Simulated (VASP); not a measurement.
# AlN in VASP: single point with PBE+D3(BJ)

Aim: the single point of AlN with PBE+D3(BJ).

Everything below comes from runs of VASP 6.6.1. Logs are shortened: lines on timing, memory, paths and dates and some standing lists are left out, and cuts for length are marked.

**1. The cell of the first run**

The cell holds a slab with vacuum, 4 atoms: a = 3.121 Å, b = 3.121 Å, c = 17.500 Å, α = 90.00°, β = 90.00°, γ = 120.00°.

**2. Single point, PBE+D3(BJ) (layers slid over each other)**

Input file INCAR:

```
SYSTEM = AlN
  PREC = Accurate
  ENCUT = 520
  EDIFF = 1E-6
  ISMEAR = 0
  SIGMA = 0.05
  LREAL = .FALSE.
  LASPH = .TRUE.
  NELM = 120
  ALGO = Normal
  ISIF = 2
  LWAVE = .FALSE.
  LCHARG = .TRUE.
  LDIPOL = .TRUE.
  IDIPOL = 3
  DIPOL = 0.5 0.5 0.374
  GGA = PE
  IVDW = 12
  LELF = .TRUE.
  LVHAR = .TRUE.
  LVACPOTAV = .TRUE.
  NBANDS = 16
  GGA_COMPAT = .FALSE.
  NELMDL = -8
```

Input file KPOINTS:

```
regular mesh
0
G
  9 9 1
  0 0 0
```

Input file POSCAR:

```
AlN
1.0
    3.1214342214      0.0000000000      0.0000000000
   -1.5607171107      2.7032413320      0.0000000000
    0.0000000000      0.0000000000     17.5000000000
Al N
2 2
Direct
    0.3333333333      0.6666666667      0.2571428571
    0.3333333333      1.1666666667      0.4914285714
    0.6666666667      0.3333333333      0.2571428571
    0.0000000000      1.5000000000      0.4914285714
```

Potentials or basis: VASP PAW PBE potentials, release 64 (Al, N).

Run with:

```console
cat potpaw_PBE.64/Al/POTCAR potpaw_PBE.64/N/POTCAR > POTCAR
mpirun -np 1 vasp_std > vasp.out
```

OUTCAR:

```text
SYSTEM = AlN
   PREC = Accurate
   ENCUT = 520
   EDIFF = 1E-6
   ISMEAR = 0
   LREAL = .FALSE.
   LASPH = .TRUE.
   NELM = 120
   ISIF = 2
   GGA = PE
   IVDW = 12
   NELMDL = -8
 IVDW          = 12

 ion  position               nearest neighbor table
   1  0.333  0.667  0.257-   3 1.80   3 1.80   3 1.80
   2  0.333  0.167  0.491-   4 1.80   4 1.80   4 1.80
   3  0.667  0.333  0.257-   1 1.80   1 1.80   1 1.80
   4  0.000  0.500  0.491-   2 1.80   2 1.80   2 1.80

  LATTYP: Found a hexagonal cell.
 ALAT       =     3.1214342214
 C/A-ratio  =     5.6063971747

  Lattice vectors:

 A1 = (   3.1214342214,   0.0000000000,   0.0000000000)
 A2 = (  -1.5607171107,   2.7032413320,   0.0000000000)
 A3 = (   0.0000000000,   0.0000000000,  17.5000000000)

Analysis of symmetry for initial positions (statically):
=====================================================================
 Subroutine PRICEL returns:
 Original cell was already a primitive cell.

 Routine SETGRP: Setting up the symmetry group for a
 hexagonal supercell.

 Subroutine GETGRP returns: Found  4 space group operations
 (whereof  2 operations were pure point group operations)
 out of a pool of 24 trial point group operations.

The static configuration has the point symmetry C_1h.
 The point group associated with its full space group is C_2h.

Analysis of symmetry for dynamics (positions and initial velocities):
=====================================================================
 Subroutine PRICEL returns:
 Original cell was already a primitive cell.

 Routine SETGRP: Setting up the symmetry group for a
 hexagonal supercell.

 Subroutine GETGRP returns: Found  4 space group operations
 (whereof  2 operations were pure point group operations)
 out of a pool of 24 trial point group operations.

The dynamic configuration has the point symmetry C_1h.
 The point group associated with its full space group is C_2h.

 Subroutine INISYM returns: Found  4 space group operations
 (whereof  2 operations are pure point group operations),
 and found     1 'primitive' translations

----------------------------------------------------------------------------------------

                                     Primitive cell

  volume of cell :     147.6648

  direct lattice vectors                    reciprocal lattice vectors
     3.121434221  0.000000000  0.000000000     0.320365553  0.184963138  0.000000000
    -1.560717111  2.703241332  0.000000000     0.000000000  0.369926276  0.000000000
     0.000000000  0.000000000 17.500000000     0.000000000  0.000000000  0.057142857

  length of vectors
     3.121434221  3.121434221 17.500000000     0.369926276  0.369926276  0.057142857

  position of ions in fractional coordinates (direct lattice)
     0.333333333  0.666666667  0.257142857
     0.333333333  0.166666667  0.491428571
     0.666666667  0.333333333  0.257142857
     0.000000000  0.500000000  0.491428571

  ion indices of the primitive-cell ions
   primitive index   ion index
                 1           1
                 2           2
                 3           3
                 4           4

----------------------------------------------------------------------------------------

 KPOINTS: regular mesh

Automatic generation of k-mesh.
 Grid dimensions read from file:
 generate k-points for:    9    9    1

 Generating k-lattice:

  Cartesian coordinates                     Fractional coordinates (reciprocal lattice)
     0.035596173  0.020551460  0.000000000     0.111111111  0.000000000  0.000000000
     0.000000000  0.041102920  0.000000000     0.000000000  0.111111111  0.000000000
     0.000000000  0.000000000  0.057142857     0.000000000  0.000000000  1.000000000

  Length of vectors
     0.041102920  0.041102920  0.057142857

  Shift w.r.t. Gamma in fractional coordinates (k-lattice)
     0.000000000  0.000000000  0.000000000

 Subroutine IBZKPT returns following result:
 ===========================================

 Found     25 irreducible k-points:

 Following reciprocal coordinates:
            Coordinates               Weight
  0.000000  0.000000  0.000000      1.000000
  0.111111  0.000000  0.000000      2.000000
  0.000000  0.111111  0.000000      4.000000
  0.222222  0.000000  0.000000      2.000000
  0.000000  0.222222  0.000000      4.000000
  0.333333  0.000000  0.000000      2.000000
[... 16 lines left out ...]
 -0.222222 -0.444444  0.000000      4.000000
  0.444444  0.333333  0.000000      4.000000
   k-points           NKPTS =     25   k-points in BZ     NKDIM =     25   number of bands    NBANDS=     16
   number of dos      NEDOS =    301   number of ions     NIONS =      4
   total plane-waves  NPLWV =  80640
   dimension x,y,z NGX =    24 NGY =   24 NGZ =  140
   dimension x,y,z NGXF=    48 NGYF=   48 NGZF=  280
   ions per type =               2   2
   NGX,Y,Z   is equivalent  to a cutoff of  12.78, 12.78, 13.30 a.u.
   NGXF,Y,Z  is equivalent  to a cutoff of  25.56, 25.56, 26.60 a.u.
 SYSTEM =  AlN
   PREC   = accura    normal or accurate (medium, high low for compatibility)
   ISTART =      0    job   : 0-new  1-cont  2-samecut
   ICHARG =      2    charge: 1-file 2-atom 10-const
   ISPIN  =      1    spin polarized calculation?
   LNONCOLLINEAR =      F non collinear calculations
   LSORBIT =      F    spin-orbit coupling
   LASPH  =      T    aspherical Exc in radial PAW
   ENCUT  =  520.0 eV  38.22 Ry    6.18 a.u.   5.80  5.80 32.54*2*pi/ulx,y,z
   NELM   =    120;   NELMIN=  2; NELMDL= -8     # of ELM steps
   EDIFF  = 0.1E-05   stopping-criterion for ELM
   LREAL  =      F    real-space projection
   EDIFFG = 0.1E-04   stopping-criterion for IOM
   NSW    =      0    number of steps for IOM
   IBRION =     -1    ionic relax: 0-MD 1-quasi-New 2-CG
   NFREE  =      0    steps in history (QN), initial steepest desc. (CG)
   ISIF   =      2    stress and relaxation
   ISYM   =      2    0-nonsym 1-usesym 2-fastsym
   POTIM  = 0.5000    time-step for ionic-motion
   TEBEG  =    0.0;   TEEND  =   0.0 temperature during run
   PSTRESS=    0.0 pullay stress
   NELECT =      16.0000    total number of electrons
   NUPDOWN=      -1.0000    fix difference up-down
   EMIN   =  10.00;   EMAX   =-10.00  energy-range for DOS
   EFERMI =   0.00;   METHOD = LEGACY
   ISMEAR =     0;   SIGMA  =   0.05  broadening in eV -4-tet -1-fermi 0-gaus
   EFERMI_NEDOS =   21; number of points for ismear=-14 and -15
   IALGO  =     38    algorithm
   IMIX   =      4    mixing-type and parameters
     AMIX     =   0.40;   BMIX     =  1.00
     AMIX_MAG =   1.60;   BMIX_MAG =  1.00
  volume/ion in A,a.u.               =      36.92       249.12
  Fermi-wavevector in a.u.,A,eV,Ry     =   0.780469  1.474873  8.287748  0.609132
  Thomas-Fermi vector in A             =   1.883787
   LORBIT       =      0    0 simple, 1 ext, 2 COOP (PROOUT), +10 PAW based schemes
   GGA     = PE    functional components
   LHFCALC =     F    Hartree Fock is set to
   AEXX    =    0.0000 exact exchange contribution
   IVDW    =    12    specifies the selected vdW correction
   LEPSILON=     F    determine dielectric tensor
   LRPA    =     F    only Hartree local field effects (RPA)
 non-spin polarized calculation
 Gauss-broadening in eV      SIGMA  =   0.05
  energy-cutoff  :      520.00
  volume of cell :      147.66
 maximum number of plane-waves:      4006
   NGX = 11   NGY = 11   NGZ = 65

 dipolmoment           0.000000      0.000000      0.000126 electrons x Angstroem

 number of electron      15.9999998 magnetization

 dipolmoment           0.000000      0.000000     -0.000002 electrons x Angstroem

 Free energy of the ion-electron system (eV)
  ---------------------------------------------------
  ext. energy  EPLUGINS =         0.00000000
  ---------------------------------------------------
  free energy    TOTEN  =       -27.75585918 eV

  energy without entropy =      -27.75585918  energy(sigma->0) =      -27.75585918

 E-fermi :  -1.7525     XC(G=0):  -4.3079

 val. band max:       -2.0219567596   @ k =   0.3333   0.3333   0.0000
 cond. band min:       0.4328695639   @ k =   0.0000   0.0000   0.0000
 fundamental gap:      2.4548263235
 Fermi energy:        -1.7524815141

 k-point     1 :       0.0000    0.0000    0.0000
  band No.  band energies     occupation
      1     -15.8216      2.00000
      2     -15.7760      2.00000
      3      -4.7224      2.00000
      4      -4.0329      2.00000
      5      -2.8129      2.00000
      6      -2.8116      2.00000
[... 8 lines left out ...]
     15       6.0597      0.00000
     16       8.1272      0.00000

 k-point     2 :       0.1111    0.0000    0.0000
  band No.  band energies     occupation
      1     -15.6887      2.00000
      2     -15.6449      2.00000
      3      -4.5473      2.00000
      4      -3.8860      2.00000
      5      -3.4658      2.00000
      6      -3.4241      2.00000
[... 8 lines left out ...]
     15       6.2051      0.00000
     16       8.2207      0.00000

 k-point     3 :       0.0000    0.1111    0.0000
  band No.  band energies     occupation
      1     -15.6888      2.00000
      2     -15.6449      2.00000
      3      -4.5475      2.00000
      4      -3.8846      2.00000
      5      -3.4688      2.00000
      6      -3.4223      2.00000
[... 8 lines left out ...]
     15       6.2019      0.00000
     16       8.2462      0.00000

 k-point     4 :       0.2222    0.0000    0.0000
  band No.  band energies     occupation
      1     -15.3235      2.00000
      2     -15.2853      2.00000
      3      -4.7970      2.00000
      4      -4.7379      2.00000
      5      -4.0174      2.00000
      6      -3.4249      2.00000
[... 8 lines left out ...]
     15       6.5828      0.00000
     16       7.4756      0.00000

 k-point     5 :       0.0000    0.2222    0.0000
  band No.  band energies     occupation
      1     -15.3239      2.00000
      2     -15.2849      2.00000
      3      -4.7995      2.00000
      4      -4.7325      2.00000
      5      -4.0222      2.00000
      6      -3.4225      2.00000
[... 8 lines left out ...]
     15       6.5886      0.00000
     16       7.4632      0.00000

 k-point     6 :       0.3333    0.0000    0.0000
  band No.  band energies     occupation
      1     -14.8410      2.00000
      2     -14.8129      2.00000
      3      -6.0610      2.00000
      4      -6.0054      2.00000
      5      -3.3899      2.00000
      6      -3.3720      2.00000
[... 8 lines left out ...]
     15       6.4661      0.00000
     16       7.2159      0.00000
[... 267 lines left out ...]
 k-point    21 :      -0.2222    0.4444    0.0000
  band No.  band energies     occupation
      1     -14.6142      2.00000
      2     -14.5874      2.00000
      3      -6.0975      2.00000
      4      -6.0368      2.00000
      5      -4.3179      2.00000
      6      -4.2961      2.00000
[... 8 lines left out ...]
     15       6.9372      0.00000
     16       7.1214      0.00000

 k-point    22 :       0.3333    0.2222    0.0000
  band No.  band energies     occupation
      1     -14.3195      2.00000
      2     -14.3053      2.00000
      3      -6.4188      2.00000
      4      -6.3614      2.00000
      5      -4.8926      2.00000
      6      -4.8471      2.00000
[... 8 lines left out ...]
     15       6.8926      0.00000
     16       7.9704      0.00000

 k-point    23 :      -0.2222   -0.4444    0.0000
  band No.  band energies     occupation
      1     -14.3220      2.00000
      2     -14.3029      2.00000
      3      -6.4205      2.00000
      4      -6.3584      2.00000
      5      -4.8878      2.00000
      6      -4.8527      2.00000
[... 8 lines left out ...]
     15       7.1895      0.00000
     16       7.9357      0.00000

 k-point    24 :       0.4444    0.3333    0.0000
  band No.  band energies     occupation
      1     -14.3213      2.00000
      2     -14.3036      2.00000
      3      -6.4237      2.00000
      4      -6.3553      2.00000
      5      -4.8930      2.00000
      6      -4.8477      2.00000
[... 8 lines left out ...]
     15       7.1736      0.00000
     16       7.8464      0.00000

 [... further k-points ...]

------------------------ aborting loop because EDIFF is reached ----------------------------------------

 Edisp (eV)   -0.48525

 E8    (eV) :    -0.1937

  FORCE on cell =-STRESS in cart. coord.  units (eV):
  Direction    XX          YY          ZZ          XY          YZ          ZX
  --------------------------------------------------------------------------------------
  -------------------------------------------------------------------------------------
  Total      -0.12026    -0.11306    -0.45284    -0.00623     0.07896     0.13677
  in kB      -1.30481    -1.22675    -4.91332    -0.06760     0.85677     1.48397
  external pressure =       -2.48 kB  Pullay stress =        0.00 kB

 VOLUME and BASIS-vectors are now :
 -----------------------------------------------------------------------------
  energy-cutoff  :      520.00
  volume of cell :      147.66
      direct lattice vectors                 reciprocal lattice vectors
     3.121434221  0.000000000  0.000000000     0.320365553  0.184963138  0.000000000
    -1.560717111  2.703241332  0.000000000     0.000000000  0.369926276  0.000000000
     0.000000000  0.000000000 17.500000000     0.000000000  0.000000000  0.057142857

 POSITION                                       TOTAL-FORCE (eV/Angst)
 -----------------------------------------------------------------------------------
     -0.00000      1.80216      4.50000        -0.005842     -0.003373      0.110522
      0.78036      0.45054      8.60000         0.005842      0.003373     -0.110522
      1.56072      0.90108      4.50000        -0.027569     -0.015917     -0.007866
     -0.78036      1.35162      8.60000         0.027569      0.015917      0.007866
 -----------------------------------------------------------------------------------
    total drift:                               -0.000000      0.000000     -0.000050

  FREE ENERGIE OF THE ION-ELECTRON SYSTEM (eV)
  ---------------------------------------------------
  free  energy   TOTEN  =       -28.2411107086 eV

  energy  without entropy=      -28.2411107086  energy(sigma->0) =      -28.24111071

 vacuum level on the upper side and lower side of the slab         3.222         3.222
```

Run time: 1.8 min. Hardware: 1 thread of Intel Xeon 8259CL, shared host; peak memory 0.29 GiB.

Results:

```
Free energy                : -28.2411 eV
Largest force              : 0.111 eV/Å
Band gap on the k mesh     : 2.45 eV (least direct gap 3.24 eV)
Dispersion energy per atom : -0.121 eV
```

Forces in eV/Å, atoms in the order of the input:
```
Al  -0.006 -0.003  0.111
Al   0.006  0.003 -0.111
N   -0.028 -0.016 -0.008
N    0.028  0.016  0.008
```

Levels at points of the mesh, in eV from the valence-band top:
| k point | band 5 | band 6 | band 7 | band 8 | band 9 | band 10 | band 11 | band 12 |
| --- | --- | --- | --- | --- | --- | --- | --- | --- |
| (0.00, 0.00, 0.00) | -0.79 | -0.79 | -0.79 | -0.79 | 2.45 | 3.67 | 4.92 | 5.84 |

Caveat: the cell differs from its parent crystal (layers slid over each other).
